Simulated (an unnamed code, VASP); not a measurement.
# Two plane-wave programs on Ti

```
CELL_PARAMETERS angstrom
0.00000 2.00244 2.00244
2.00244 0.00000 2.00244
2.00244 2.00244 0.00000
ATOMIC_POSITIONS crystal
Ti 0.00000 0.00000 0.00000
```

Alike in both runs: task single point; functional LDA; k mesh 13 × 13 × 13; occupations fermi-dirac, width 0.1 eV; non-collinear spin, spin-orbit coupling.

|  | VASP | unnamed code |
| --- | --- | --- |
| version | VASP 6.6.1 | unnamed code |
| potentials or method | VASP PAW LDA potentials, release 64 (Ti_sv), cutoff 520 eV | plane waves (420 eV) with PAW, fully relativistic with spin-orbit coupling |
| valence electrons in the cell | 12 | 12 |

```csv
,VASP,unnamed code,unnamed code less VASP
net moment per atom (μB),0.00,0.00,0.000
```

LDA's correlation is that of Perdew and Zunger in VASP and of Perdew and Wang (1992) in the unnamed code.

Cost of the runs:

- unnamed code: 2 s of wall time on 2 threads of an Arm Neoverse V1.

Each time is that of a single run on a host shared with other jobs, which can slow it. A time includes anything else that the run computed. The unnamed code was a development build. These times show the scale of the cost.
